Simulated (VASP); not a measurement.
# ZrGa2S2 (P4mm) in VASP: further runs, part 3 of 3

VASP 6.6.1.

## (6) Single point, PBE, collinear spin

INCAR

```
PREC = Accurate
ENCUT = 520
EDIFF = 1E-6
ISMEAR = 0
SIGMA = 0.1
LREAL = F
LASPH = T
NELM = 150
ALGO = Normal
ISIF = 2
LWAVE = F
LCHARG = T
ISPIN = 2
MAGMOM = 1 0 0 0 0
LORBIT = 11
LMAXMIX = 4
GGA = PE
LELF = T
LVHAR = T
NBANDS = 37
```

KPOINTS

```
regular mesh
0
Gamma
  4 4 4
```

POSCAR

```
ZrGa2S2
1.0
    4.5561876046      0.0000000000      0.0000000000
    0.0000000000      4.5561876046      0.0000000000
    0.0000000000      0.0000000000      5.4191591784
Zr Ga S
1 2 2
Direct
    0.5000000000      0.5000000000      0.5511782505
    0.5000000000      0.0000000000      0.9171383037
    0.0000000000      0.5000000000      0.9171383037
    0.5000000000      0.0000000000      0.3510454161
    0.0000000000      0.5000000000      0.3510454161
```

Potentials or basis: VASP PAW PBE potentials, release 64 (Zr_sv, Ga_d, S).

Run with:

```
$ cat potpaw_PBE.64/Zr_sv/POTCAR potpaw_PBE.64/Ga_d/POTCAR potpaw_PBE.64/S/POTCAR > POTCAR
$ mpirun -np 1 vasp_std > vasp.out
```

OUTCAR:

```text
PREC = Accurate
   ENCUT = 520
   EDIFF = 1E-6
   ISMEAR = 0
   LREAL = F
   LASPH = T
   NELM = 150
   ISIF = 2
   ISPIN = 2
   LORBIT = 11
   GGA = PE

 ion  position               nearest neighbor table
   1  0.500  0.500  0.551-   4 2.52   5 2.52   4 2.52   5 2.52   2 3.02   2 3.02   3 3.02   3 3.02

   2  0.500  0.000  0.917-   4 2.35   1 3.02   1 3.02
   3  0.000  0.500  0.917-   5 2.35   1 3.02   1 3.02
   4  0.500  0.000  0.351-   2 2.35   1 2.52   1 2.52
   5  0.000  0.500  0.351-   3 2.35   1 2.52   1 2.52

  LATTYP: Found a simple tetragonal cell.
 ALAT       =     4.5561876046
 C/A-ratio  =     1.1894065058

  Lattice vectors:

 A1 = (   4.5561876046,   0.0000000000,   0.0000000000)
 A2 = (   0.0000000000,   4.5561876046,   0.0000000000)
 A3 = (   0.0000000000,   0.0000000000,   5.4191591784)

Analysis of symmetry for initial positions (statically):
=====================================================================
 Subroutine PRICEL returns:
 Original cell was already a primitive cell.

 Routine SETGRP: Setting up the symmetry group for a
 simple tetragonal supercell.

 Subroutine GETGRP returns: Found  8 space group operations
 (whereof  8 operations were pure point group operations)
 out of a pool of 16 trial point group operations.

The static configuration has the point symmetry C_4v.

Analysis of symmetry for dynamics (positions and initial velocities):
=====================================================================
 Subroutine PRICEL returns:
 Original cell was already a primitive cell.

 Routine SETGRP: Setting up the symmetry group for a
 simple tetragonal supercell.

 Subroutine GETGRP returns: Found  8 space group operations
 (whereof  8 operations were pure point group operations)
 out of a pool of 16 trial point group operations.

The dynamic configuration has the point symmetry C_4v.

[... 162 lines left out ...]
 E-fermi :   5.1679     XC(G=0):  -9.8083

 val. band max:        5.1597576213   @ k =   0.2500   0.0000   0.2500
 cond. band min:       5.2493064974   @ k =   0.2500   0.0000   0.5000
 fundamental gap:      0.0895488761
 Fermi energy:         5.1678724318

 spin component 1

 k-point     1 :       0.0000    0.0000    0.0000
  band No.  band energies     occupation
      1     -44.6099      1.00000
      2     -22.6749      1.00000
      3     -22.6558      1.00000
      4     -22.6558      1.00000
      5      -9.9769      1.00000
      6      -9.8569      1.00000
[... 709 lines left out ...]
     36      13.0162      0.00000
     37      13.5187      0.00000
 Fermi energy:         5.1678724318

 spin component 2

 k-point     1 :       0.0000    0.0000    0.0000
  band No.  band energies     occupation
      1     -44.6099      1.00000
      2     -22.6749      1.00000
      3     -22.6558      1.00000
      4     -22.6558      1.00000
      5      -9.9769      1.00000
      6      -9.8569      1.00000
[... 709 lines left out ...]
     36      13.0162      0.00000
     37      13.5187      0.00000

------------------------ aborting loop because EDIFF is reached ----------------------------------------

  FORCE on cell =-STRESS in cart. coord.  units (eV):
  Direction    XX          YY          ZZ          XY          YZ          ZX
  --------------------------------------------------------------------------------------
  -------------------------------------------------------------------------------------
  Total       -0.0512458     -0.0512458     -0.0538289      0.0000000      0.0000000      0.0000000
  in kB       -0.7298500     -0.7298500     -0.7666394      0.0000000      0.0000000      0.0000000
  external PRESSURE =      -0.7421131 kB  Pullay stress =       0.0000000 kB

 VOLUME and BASIS-vectors are now :
 -----------------------------------------------------------------------------
  energy-cutoff  :      520.00
  volume of cell :      112.50
      direct lattice vectors                 reciprocal lattice vectors
     4.556187605  0.000000000  0.000000000     0.219481744  0.000000000  0.000000000
     0.000000000  4.556187605  0.000000000     0.000000000  0.219481744  0.000000000
     0.000000000  0.000000000  5.419159178     0.000000000  0.000000000  0.184530472

 POSITION                                       TOTAL-FORCE (eV/Angst)
 -----------------------------------------------------------------------------------
      2.27809      2.27809      2.98692         0.000000      0.000000     -0.017595
      2.27809      0.00000      4.97012         0.000000     -0.000000     -0.009028
      0.00000      2.27809      4.97012        -0.000000     -0.000000     -0.009028
      2.27809      0.00000      1.90237         0.000000     -0.000000      0.017826
      0.00000      2.27809      1.90237         0.000000     -0.000000      0.017826
 -----------------------------------------------------------------------------------
    total drift:                                0.000000     -0.000000     -0.001755

  FREE ENERGIE OF THE ION-ELECTRON SYSTEM (eV)
  ---------------------------------------------------
  free  energy   TOTEN  =       -25.2456507942 eV

  energy  without entropy=      -25.2340899244  energy(sigma->0) =      -25.23987036

 total charge

# of ion       s       p       d       tot
------------------------------------------
    1        2.170   5.989   1.557   9.716
    2        0.982   0.565   9.953  11.500
    3        0.982   0.565   9.953  11.500
    4        1.338   2.421   0.000   3.759
    5        1.338   2.421   0.000   3.759
--------------------------------------------------
tot          6.810  11.961  21.463  40.234

 magnetization (x)

# of ion       s       p       d       tot
------------------------------------------
    1       -0.000   0.000   0.000   0.000
    2       -0.000   0.000   0.000   0.000
    3       -0.000   0.000   0.000   0.000
    4       -0.000  -0.000   0.000  -0.000
    5       -0.000  -0.000   0.000  -0.000
--------------------------------------------------
tot         -0.000   0.000   0.000   0.000
```

stdout:

```text
POSCAR found type information on POSCAR ZrGaS
 POSCAR found :  3 types and       5 ions
 scaLAPACK will be used
 LDA part: xc-table for (Slater+PW92), standard interpolation
 POSCAR, INCAR and KPOINTS ok, starting setup
 FFT: planning ... GRIDC
 FFT: planning ... GRID_SOFT
 FFT: planning ... GRID
 WAVECAR not read
 entering main loop
```

It took 95 s on 1 thread of AMD EPYC 9R45 (Zen 5), shared host; peak memory 0.29 GiB.

Results:

| Item | Value |
| --- | --- |
| Free energy | -25.2457 eV |
| Pressure | -0.1 GPa |
| Largest force | 0.018 eV/Å |
| Band gap on the k mesh | zero (filled and empty bands overlap) |
| Net moment | 0.00 μB per cell |
| Valence electrons inside the program's atomic spheres | Zr 9.72; Ga 11.50; S 3.76 |

Forces on the atoms (eV/Å):
```
Zr   0.000  0.000 -0.018
Ga   0.000  0.000 -0.009
Ga   0.000  0.000 -0.009
S    0.000  0.000  0.018
S    0.000  0.000  0.018
```

Levels at points of the mesh, in eV from the Fermi level:
Spin up:
```tsv
k point	band 21	band 22	band 23	band 24	band 25	band 26	band 27	band 28	band 29	band 30
(0.00, 0.00, 0.00)	-4.49	-2.18	-1.58	-1.58	-0.14	-0.14	0.44	0.78	4.07	4.07
(0.50, 0.00, 0.00)	-4.08	-3.92	-3.11	-2.59	0.19	0.28	1.83	2.05	2.58	2.98
(0.50, 0.50, 0.00)	-3.93	-3.93	-3.16	-1.79	-0.57	0.10	1.09	1.31	2.15	2.15
(0.00, 0.00, 0.50)	-2.51	-1.24	-1.24	-0.19	-0.19	0.47	0.86	0.93	2.52	2.84
(0.50, 0.00, 0.50)	-2.92	-2.50	-1.98	-1.65	0.65	0.74	0.78	0.87	1.67	2.85
(0.50, 0.50, 0.50)	-3.09	-2.53	-2.08	-1.40	-1.40	0.15	0.59	1.42	1.42	2.93
```
Spin down:
```
           k point  band 21  band 22  band 23  band 24  band 25  band 26  band 27  band 28  band 29  band 30
(0.00, 0.00, 0.00)    -4.49    -2.18    -1.58    -1.58    -0.14    -0.14     0.44     0.78     4.07     4.07
(0.50, 0.00, 0.00)    -4.08    -3.92    -3.11    -2.59     0.19     0.28     1.83     2.05     2.58     2.98
(0.50, 0.50, 0.00)    -3.93    -3.93    -3.16    -1.79    -0.57     0.10     1.09     1.31     2.15     2.15
(0.00, 0.00, 0.50)    -2.51    -1.24    -1.24    -0.19    -0.19     0.47     0.86     0.93     2.52     2.84
(0.50, 0.00, 0.50)    -2.92    -2.50    -1.98    -1.65     0.65     0.74     0.78     0.87     1.67     2.85
(0.50, 0.50, 0.50)    -3.09    -2.53    -2.08    -1.40    -1.40     0.15     0.59     1.42     1.42     2.93
```

## (7) Relaxation of cell and atoms, PBE

INCAR

```
ALGO = Fast ; EDIFF = 1E-7
EDIFFG = -0.01 ; ENCUT = 600
GGA = PE ; IBRION = 2
ISIF = 3 ; ISMEAR = 0
LASPH = T ; LCHARG = F
LREAL = F ; LWAVE = F
NELM = 100 ; NSW = 100
PREC = Accurate ; SIGMA = 0.1
```

KPOINTS

```
k-points
0
Gamma
  8 8 8
```

POSCAR is that of step 6.

Run with:

```
$ cat potpaw_PBE.64/Zr_sv/POTCAR potpaw_PBE.64/Ga_d/POTCAR potpaw_PBE.64/S/POTCAR > POTCAR
$ mpirun -np 1 vasp_std > vasp.out
```

It took 46 min on 1 thread of Oxide Virtual Turin-like, shared host; peak memory 0.44 GiB.

The run converged. Its results:

* Free energy: -25.2832 eV
* Relaxed volume: 22.54 Å³/atom
* Relaxed cell: a = 4.555 Å, b = 4.555 Å, c = 5.430 Å, α = 90.00°, β = 90.00°, γ = 90.00°
* Space group after relaxing (to 0.1 Å): P4mm (No. 99)
* Energy gained by relaxing: 0.2 meV/atom
* Ionic steps: 5
* Pressure after relaxing: 0.0 GPa
* Largest force after relaxing: 0.007 eV/Å
* Band gap on the k mesh: zero (bands 25 and 26 overlap by 1.42 eV)

Forces in eV/Å, atoms in the order of the input:
```
Zr   0.000  0.000 -0.003
Ga   0.000  0.000  0.007
Ga   0.000  0.000  0.007
S    0.000  0.000 -0.006
S    0.000  0.000 -0.006
```

The path:
```
step  energy change (eV)  largest force (eV/Å)  pressure (GPa)  volume (Å³)
   1              0.0000                0.1226            0.00       112.50
   2             -0.0007                0.0241            0.05       112.49
   3             -0.0007                0.0232            0.06       112.49
   4             -0.0008                0.0110           -0.01       112.63
   5             -0.0008                0.0075           -0.03       112.68
```

Final structure:
```xyz
5
Lattice="4.5554 0.0000 0.0000 0.0000 4.5554 0.0000 0.0000 0.0000 5.4298" Properties=species:S:1:pos:R:3 pbc="T T T"
Zr    2.2777    2.2777    2.9845
Ga    2.2777    0.0000    4.9832
Ga    4.5554    2.2777    4.9832
S     2.2777    0.0000    1.9070
S     0.0000    2.2777    1.9070
```

Levels at points of the mesh, in eV from the Fermi level:
```
           k point  band 21  band 22  band 23  band 24  band 25  band 26  band 27  band 28  band 29  band 30
(0.00, 0.00, 0.00)    -4.34    -2.03    -1.42    -1.42     0.02     0.02     0.60     0.96     4.20     4.20
(0.50, 0.00, 0.00)    -3.94    -3.76    -2.97    -2.44     0.37     0.44     2.00     2.20     2.76     3.10
(0.50, 0.50, 0.00)    -3.78    -3.78    -3.02    -1.65    -0.45     0.24     1.27     1.48     2.31     2.31
(0.00, 0.00, 0.50)    -2.39    -1.10    -1.10    -0.04    -0.04     0.63     1.03     1.05     2.66     3.01
(0.50, 0.00, 0.50)    -2.79    -2.36    -1.85    -1.50     0.82     0.91     0.91     1.04     1.85     2.97
(0.50, 0.50, 0.50)    -2.95    -2.37    -1.94    -1.24    -1.24     0.29     0.76     1.53     1.53     3.08
```

## (8) Summary

| task | spin | cell | k mesh | cutoff (eV) | gap on the mesh (eV) | pressure (GPa) | relaxed volume (Å³/atom) | largest force (eV/Å) |
| --- | --- | --- | --- | --- | --- | --- | --- | --- |
| single point | off | a = 4.556, b = 4.556, c = 5.419 Å, 5 atoms, atomic positions A | 4 × 4 × 4 | 520 | none | -0.1 | - | 0.02 |
| single point | off | a = 4.428, b = 4.428, c = 6.336 Å, 5 atoms, atomic positions B | 4 × 4 × 4 | 520 | none | 9.3 | - | 8.87 |
| single point | off | a = 4.555, b = 4.555, c = 5.429 Å, 5 atoms, atomic positions C | 8 × 8 × 8 | 520 | none | 0.0 | - | 0.01 |
| relaxation of cell and atoms | off | relaxed from a = 4.428, b = 4.428, c = 6.336 Å, 5 atoms, atomic positions B | 4 × 4 × 4 | 600 | none | 0.1 | 22.48 | 0.02 |
| single point | collinear | a = 4.556, b = 4.556, c = 5.419 Å, 5 atoms, atomic positions A | 4 × 4 × 4 | 520 | none | -0.1 | - | 0.02 |
| relaxation of cell and atoms | off | relaxed from a = 4.556, b = 4.556, c = 5.419 Å, 5 atoms, atomic positions A | 8 × 8 × 8 | 600 | none | 0.0 | 22.54 | 0.01 |

Alike in all rows: level PBE; potentials or basis VASP PAW PBE potentials, release 64 (Zr_sv, Ga_d, S); smearing gaussian 0.1 eV.

Caveats: the stress differs along the axes, from 1 to 13 GPa (at least some runs); forces of over 1 eV/Å act on the atoms, so gaps and moduli don't describe the material at rest (at least some runs).

Total energies depend on the potentials used, so only differences within one code and one set of settings carry meaning.

The gap in the log of VASP goes by the Fermi energy; the results here count the filled bands.